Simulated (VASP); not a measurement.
A run of VASP 6.6.1 is set up as follows.

File INCAR:

```
PREC = Accurate ; ENCUT = 600
EDIFF = 1E-6 ; ISMEAR = 0
SIGMA = 0.1 ; LREAL = False
LASPH = True ; NELM = 120
ALGO = Normal ; ISIF = 2
LWAVE = False ; LCHARG = False
GGA = PE ; NBANDS = 34
GGA_COMPAT = False
```

Contents of KPOINTS:

```
Automatic mesh
0
Gamma
  6 6 4
```

File POSCAR:

```
Na3Zn2N
1.0
    5.2729797300      0.0000000000      0.0000000000
   -2.6364898600      4.5665344000      0.0000000000
    0.0000000000      0.0000000000      4.5562227800
Na Zn N
3 2 1
Direct
    0.0000000000      0.0000000000      0.5000000000
    0.3333333300      0.6666666700      0.5000000000
    0.6666666700      0.3333333300      0.5000000000
    0.3333333300      0.6666666700      0.0000000000
    0.6666666700      0.3333333300      0.0000000000
    0.0000000000      0.0000000000      0.0000000000
```

Potentials or basis: VASP PAW PBE potentials, release 64 (Na_pv, Zn, N).

The run is started by

```bash
$ cat potpaw_PBE.64/Na_pv/POTCAR potpaw_PBE.64/Zn/POTCAR potpaw_PBE.64/N/POTCAR > POTCAR
$ mpirun -np 1 vasp_std > vasp.out
```

(1) Predict the band gap on the k mesh.

(2) Predict the pressure.

Answers

(1) zero (bands 25 and 26 overlap by 0.68 eV).

(2) 8.4 GPa.

Caveat: the stress differs along the axes, from -1 to 28 GPa.

Time and hardware: the PBE single point behind this (6 atoms in its input) took 2.4 min (wall time) on one MPI rank of Intel Xeon (Emerald Rapids). The host was shared, so the time is rough.
